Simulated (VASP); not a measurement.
A run of VASP 6.6.1 is set up as follows.

The input INCAR:

```
PREC = Accurate
ENCUT = 520
EDIFF = 1E-6
ISMEAR = 0
SIGMA = 0.1
LREAL = F
LASPH = T
NELM = 100
ALGO = Fast
ISIF = 2
LWAVE = F
LCHARG = T
GGA = PE
LELF = T
LVHAR = T
NBANDS = 20
```

Contents of KPOINTS:

```
regular mesh
0
Gamma
  18 18 14
```

Contents of POSCAR:

```
TlV
1.0
    2.9615695340      0.0000000000      0.0000000000
    0.0000000000      2.9615695340      0.0000000000
    0.0000000000      0.0000000000      4.2213750752
V Tl
1 1
Direct
    0.0000000000      0.0000000000      0.0000000000
    0.5000000000      0.5000000000      0.5000000000
```

Potentials or basis: VASP PAW PBE potentials, release 64 (V_sv, Tl_d).

Run with:

```console
$ cat potpaw_PBE.64/V_sv/POTCAR potpaw_PBE.64/Tl_d/POTCAR > POTCAR
$ mpirun -np 1 vasp_std > vasp.out
```

Task: Predict the pressure.

Result: 0.1 GPa.

Task: Predict the band gap on the k mesh.

Result: Zero (bands 13 and 14 overlap by 0.61 eV).

Caveat: spin-orbit coupling is left out, which moves the levels of the heavy elements.

Timing: the PBE single point behind this (2 atoms in its input) took 5.6 min of wall time on one MPI rank of Intel Xeon 8259CL. The host was shared, so the time is rough.
